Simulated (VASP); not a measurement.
# PtSe2 in VASP: single point with PBE+D3(BJ)

Aim: the single point of PtSe2 with PBE+D3(BJ).

Everything below comes from runs of VASP 6.6.1. Logs are shortened: lines on timing, memory, paths and dates and some standing lists are left out, and cuts for length are marked.

## 1. The cell of the first run

The cell holds a slab with vacuum, 3 atoms: a = 3.765 Å, b = 3.765 Å, c = 24.000 Å, α = 90.00°, β = 90.00°, γ = 120.00°.

## 2. Single point, PBE+D3(BJ)

Input file INCAR:

```
ALGO     = Normal         # electronic algorithm
DIPOL    = 0.5 0.5 0.624
EDIFF    = 1E-6           # SCF threshold, eV
ENCUT    = 400            # plane-wave cutoff, eV
GGA      = PE             # functional
GGA_COMPAT= False        
IDIPOL   = 3            
ISIF     = 2              # what is computed and relaxed
ISMEAR   = 0              # smearing method
IVDW     = 12             # dispersion correction
LASPH    = True           # aspherical terms in the spheres
LCHARG   = False          # write CHGCAR
LDIPOL   = True         
LREAL    = False          # projectors in reciprocal space
LWAVE    = False          # write WAVECAR
NBANDS   = 18             # bands
NELM     = 120            # most SCF steps
NELMDL   = -8           
PREC     = Accurate       # precision mode
SIGMA    = 0.04           # smearing width, eV
```

Input file KPOINTS:

```
k-points
0
Gamma
  12 12 1
```

Input file POSCAR:

```
PtSe2
1.0
    3.7653865349      0.0000000000      0.0000000000
   -1.8826932675      3.2609203943      0.0000000000
    0.0000000000      0.0000000000     24.0000000000
Se Pt
2 1
Direct
    0.0000000000      0.0000000000      0.5704856129
    0.3333333333      0.6666666667      0.6779547167
    0.6666666667      0.3333333333      0.6240841179
```

Potentials or basis: VASP PAW PBE potentials, release 64 (Se, Pt).

On the command line:

```
$ cat potpaw_PBE.64/Se/POTCAR potpaw_PBE.64/Pt/POTCAR > POTCAR
$ mpirun -np 1 vasp_std > vasp.out
```

OUTCAR:

```text
EDIFF = 1E-6
   ENCUT = 400
   GGA = PE
   ISIF = 2
   ISMEAR = 0
   IVDW = 12
   LASPH = True
   LREAL = False
   NELM = 120
   NELMDL = -8
   PREC = Accurate
 IVDW          = 12

 ion  position               nearest neighbor table
   1  0.000  0.000  0.570-   3 2.53   3 2.53   3 2.53
   2  0.333  0.667  0.678-   3 2.53   3 2.53   3 2.53
   3  0.667  0.333  0.624-   1 2.53   1 2.53   1 2.53   2 2.53   2 2.53   2 2.53

  LATTYP: Found a hexagonal cell.
 ALAT       =     3.7653865349
 C/A-ratio  =     6.3738476190

  Lattice vectors:

 A1 = (   3.7653865349,   0.0000000000,   0.0000000000)
 A2 = (  -1.8826932675,   3.2609203943,   0.0000000000)
 A3 = (   0.0000000000,   0.0000000000,  24.0000000000)

Analysis of symmetry for initial positions (statically):
=====================================================================
 Subroutine PRICEL returns:
 Original cell was already a primitive cell.

 Routine SETGRP: Setting up the symmetry group for a
 hexagonal supercell.

 Subroutine GETGRP returns: Found  6 space group operations
 (whereof  6 operations were pure point group operations)
 out of a pool of 24 trial point group operations.

The static configuration has the point symmetry C_3v.

Analysis of symmetry for dynamics (positions and initial velocities):
=====================================================================
 Subroutine PRICEL returns:
 Original cell was already a primitive cell.

 Routine SETGRP: Setting up the symmetry group for a
 hexagonal supercell.

 Subroutine GETGRP returns: Found  6 space group operations
 (whereof  6 operations were pure point group operations)
 out of a pool of 24 trial point group operations.

The dynamic configuration has the point symmetry C_3v.

 Subroutine INISYM returns: Found  6 space group operations
 (whereof  6 operations are pure point group operations),
 and found     1 'primitive' translations

----------------------------------------------------------------------------------------

                                     Primitive cell

  volume of cell :     294.6870

  direct lattice vectors                    reciprocal lattice vectors
     3.765386535  0.000000000  0.000000000     0.265576984  0.153330943  0.000000000
    -1.882693268  3.260920394  0.000000000     0.000000000  0.306661887  0.000000000
     0.000000000  0.000000000 24.000000000     0.000000000  0.000000000  0.041666667

  length of vectors
     3.765386535  3.765386535 24.000000000     0.306661887  0.306661887  0.041666667

  position of ions in fractional coordinates (direct lattice)
     0.000000000  0.000000000  0.570485613
     0.333333333  0.666666667  0.677954717
     0.666666667  0.333333333  0.624084118

  ion indices of the primitive-cell ions
   primitive index   ion index
                 1           1
                 2           2
                 3           3

----------------------------------------------------------------------------------------

 KPOINTS: k-points

Automatic generation of k-mesh.
 Grid dimensions read from file:
 generate k-points for:   12   12    1

 Generating k-lattice:

  Cartesian coordinates                     Fractional coordinates (reciprocal lattice)
     0.022131415  0.012777579  0.000000000     0.083333333 -0.000000000  0.000000000
     0.000000000  0.025555157  0.000000000     0.000000000  0.083333333  0.000000000
     0.000000000  0.000000000  0.041666667     0.000000000  0.000000000  1.000000000

  Length of vectors
     0.025555157  0.025555157  0.041666667

  Shift w.r.t. Gamma in fractional coordinates (k-lattice)
     0.000000000  0.000000000  0.000000000

 Subroutine IBZKPT returns following result:
 ===========================================

 Found     19 irreducible k-points:

 Following reciprocal coordinates:
            Coordinates               Weight
  0.000000  0.000000  0.000000      1.000000
  0.083333  0.000000  0.000000      6.000000
  0.166667  0.000000  0.000000      6.000000
  0.250000  0.000000  0.000000      6.000000
  0.333333  0.000000  0.000000      6.000000
  0.416667 -0.000000  0.000000      6.000000
[... 11 lines left out ...]
  0.333333  0.250000  0.000000     12.000000
  0.333333  0.333333  0.000000      2.000000
   k-points           NKPTS =     19   k-points in BZ     NKDIM =     19   number of bands    NBANDS=     18
   number of dos      NEDOS =    301   number of ions     NIONS =      3
   total plane-waves  NPLWV = 125440
   dimension x,y,z NGX =    28 NGY =   28 NGZ =  160
   dimension x,y,z NGXF=    56 NGYF=   56 NGZF=  320
   ions per type =               2   1
   NGX,Y,Z   is equivalent  to a cutoff of  12.36, 12.36, 11.08 a.u.
   NGXF,Y,Z  is equivalent  to a cutoff of  24.72, 24.72, 22.17 a.u.
 SYSTEM =  unknown system
   PREC   = accura    normal or accurate (medium, high low for compatibility)
   ISTART =      0    job   : 0-new  1-cont  2-samecut
   ICHARG =      2    charge: 1-file 2-atom 10-const
   ISPIN  =      1    spin polarized calculation?
   LNONCOLLINEAR =      F non collinear calculations
   LSORBIT =      F    spin-orbit coupling
   LASPH  =      T    aspherical Exc in radial PAW
   ENCUT  =  400.0 eV  29.40 Ry    5.42 a.u.   6.14  6.14 39.14*2*pi/ulx,y,z
   NELM   =    120;   NELMIN=  2; NELMDL= -8     # of ELM steps
   EDIFF  = 0.1E-05   stopping-criterion for ELM
   LREAL  =      F    real-space projection
   EDIFFG = 0.1E-04   stopping-criterion for IOM
   NSW    =      0    number of steps for IOM
   IBRION =     -1    ionic relax: 0-MD 1-quasi-New 2-CG
   NFREE  =      0    steps in history (QN), initial steepest desc. (CG)
   ISIF   =      2    stress and relaxation
   ISYM   =      2    0-nonsym 1-usesym 2-fastsym
   POTIM  = 0.5000    time-step for ionic-motion
   TEBEG  =    0.0;   TEEND  =   0.0 temperature during run
   PSTRESS=    0.0 pullay stress
   NELECT =      22.0000    total number of electrons
   NUPDOWN=      -1.0000    fix difference up-down
   EMIN   =  10.00;   EMAX   =-10.00  energy-range for DOS
   EFERMI =   0.00;   METHOD = LEGACY
   ISMEAR =     0;   SIGMA  =   0.04  broadening in eV -4-tet -1-fermi 0-gaus
   EFERMI_NEDOS =   21; number of points for ismear=-14 and -15
   IALGO  =     38    algorithm
   IMIX   =      4    mixing-type and parameters
     AMIX     =   0.40;   BMIX     =  1.00
     AMIX_MAG =   1.60;   BMIX_MAG =  1.00
  volume/ion in A,a.u.               =      98.23       662.88
  Fermi-wavevector in a.u.,A,eV,Ry     =   0.689332  1.302649  6.465206  0.475179
  Thomas-Fermi vector in A             =   1.770387
   LORBIT       =      0    0 simple, 1 ext, 2 COOP (PROOUT), +10 PAW based schemes
   GGA     = PE    functional components
   LHFCALC =     F    Hartree Fock is set to
   AEXX    =    0.0000 exact exchange contribution
   IVDW    =    12    specifies the selected vdW correction
   LEPSILON=     F    determine dielectric tensor
   LRPA    =     F    only Hartree local field effects (RPA)
 non-spin polarized calculation
 Gauss-broadening in eV      SIGMA  =   0.04
  energy-cutoff  :      400.00
  volume of cell :      294.69
 maximum number of plane-waves:      5400
 NGX is ok and might be reduce to    28
   NGX = 13   NGY = 13   NGZ = 79

 dipolmoment           0.000000      0.000000      0.000004 electrons x Angstroem

 number of electron      22.0000000 magnetization

 dipolmoment           0.000000      0.000000     -0.000076 electrons x Angstroem

 Free energy of the ion-electron system (eV)
  ---------------------------------------------------
  ext. energy  EPLUGINS =         0.00000000
  ---------------------------------------------------
  free energy    TOTEN  =       -14.29357522 eV

  energy without entropy =      -14.29357522  energy(sigma->0) =      -14.29357522

 E-fermi :  -3.2134     XC(G=0):  -2.7769

 val. band max:       -3.4367243303   @ k =   0.1667   0.1667   0.0000
 cond. band min:      -2.0618057479   @ k =   0.2500   0.0000   0.0000
 fundamental gap:      1.3749185824
 Fermi energy:        -3.2134148251

 k-point     1 :       0.0000    0.0000    0.0000
  band No.  band energies     occupation
      1     -17.3674      2.00000
      2     -15.5453      2.00000
      3      -8.5002      2.00000
      4      -8.5002      2.00000
      5      -8.3689      2.00000
      6      -6.2245      2.00000
[... 10 lines left out ...]
     17       2.2976      0.00000
     18       2.9268      0.00000

 k-point     2 :       0.0833    0.0000    0.0000
  band No.  band energies     occupation
      1     -17.2957      2.00000
      2     -15.5536      2.00000
      3      -8.5048      2.00000
      4      -8.4546      2.00000
      5      -8.2997      2.00000
      6      -6.3265      2.00000
[... 10 lines left out ...]
     17       2.5531      0.00000
     18       3.0422      0.00000

 k-point     3 :       0.1667    0.0000    0.0000
  band No.  band energies     occupation
      1     -17.0897      2.00000
      2     -15.5780      2.00000
      3      -8.4982      2.00000
      4      -8.3315      2.00000
      5      -8.1090      2.00000
      6      -6.6950      2.00000
[... 10 lines left out ...]
     17       2.8213      0.00000
     18       3.3553      0.00000

 k-point     4 :       0.2500    0.0000    0.0000
  band No.  band energies     occupation
      1     -16.7788      2.00000
      2     -15.6158      2.00000
      3      -8.4753      2.00000
      4      -8.1766      2.00000
      5      -7.9220      2.00000
      6      -7.2073      2.00000
[... 270 lines left out ...]
      4      -8.1659      2.00000
      5      -7.7981      2.00000
      6      -7.0294      2.00000
[... 10 lines left out ...]
     17       5.0616      0.00000
     18       5.1547      0.00000

 k-point    18 :       0.3333    0.2500    0.0000
  band No.  band energies     occupation
      1     -15.8277      2.00000
      2     -15.7447      2.00000
      3      -8.8495      2.00000
      4      -8.1895      2.00000
      5      -7.8547      2.00000
      6      -6.8849      2.00000
[... 10 lines left out ...]
     17       5.1495      0.00000
     18       5.5517      0.00000

 k-point    19 :       0.3333    0.3333    0.0000
  band No.  band energies     occupation
      1     -15.7645      2.00000
      2     -15.7514      2.00000
      3      -8.6454      2.00000
      4      -8.2110      2.00000
      5      -8.2039      2.00000
      6      -6.8059      2.00000
[... 10 lines left out ...]
     17       5.3167      0.00000
     18       5.3769      0.00000

------------------------ aborting loop because EDIFF is reached ----------------------------------------

 vacuum level on the upper side and lower side of the slab       (xc-potential included)        -0.007        -0.006

 Edisp (eV)   -0.87249

 E8    (eV) :    -0.4009

  FORCE on cell =-STRESS in cart. coord.  units (eV):
  Direction    XX          YY          ZZ          XY          YZ          ZX
  --------------------------------------------------------------------------------------
  -------------------------------------------------------------------------------------
  Total      -1.05731    -1.05731     0.04332     0.00000     0.00000     0.00000
  in kB      -5.74844    -5.74844     0.23552     0.00000     0.00000     0.00000
  external pressure =       -3.75 kB  Pullay stress =        0.00 kB

 VOLUME and BASIS-vectors are now :
 -----------------------------------------------------------------------------
  energy-cutoff  :      400.00
  volume of cell :      294.69
      direct lattice vectors                 reciprocal lattice vectors
     3.765386535  0.000000000  0.000000000     0.265576984  0.153330943  0.000000000
    -1.882693268  3.260920394  0.000000000     0.000000000  0.306661887  0.000000000
     0.000000000  0.000000000 24.000000000     0.000000000  0.000000000  0.041666667

 POSITION                                       TOTAL-FORCE (eV/Angst)
 -----------------------------------------------------------------------------------
      0.00000      0.00000     13.69165         0.000000      0.000000     -0.054769
     -0.00000      2.17395     16.27091        -0.000000      0.000000      0.002020
      1.88269      1.08697     14.97802         0.000000     -0.000000      0.052748
 -----------------------------------------------------------------------------------
    total drift:                                0.000000     -0.000000      0.000034

  FREE ENERGIE OF THE ION-ELECTRON SYSTEM (eV)
  ---------------------------------------------------
  free  energy   TOTEN  =       -15.1660682739 eV

  energy  without entropy=      -15.1660682739  energy(sigma->0) =      -15.16606827

 vacuum level on the upper side and lower side of the slab         2.287         2.289
```

Run time: 2.3 min. Hardware: 1 thread of Intel Xeon 8481C, shared host; peak memory 0.39 GiB.

Results:

```
Free energy                : -15.1661 eV
Largest force              : 0.055 eV/Å
Band gap on the k mesh     : 1.37 eV (least direct gap 1.52 eV)
Dispersion energy per atom : -0.291 eV
```

Forces in eV/Å, atoms in the order of the input:
```
Se   0.000  0.000 -0.055
Se   0.000  0.000  0.002
Pt   0.000  0.000  0.053
```

Caveat: spin-orbit coupling is left out, which moves the levels of the heavy elements.
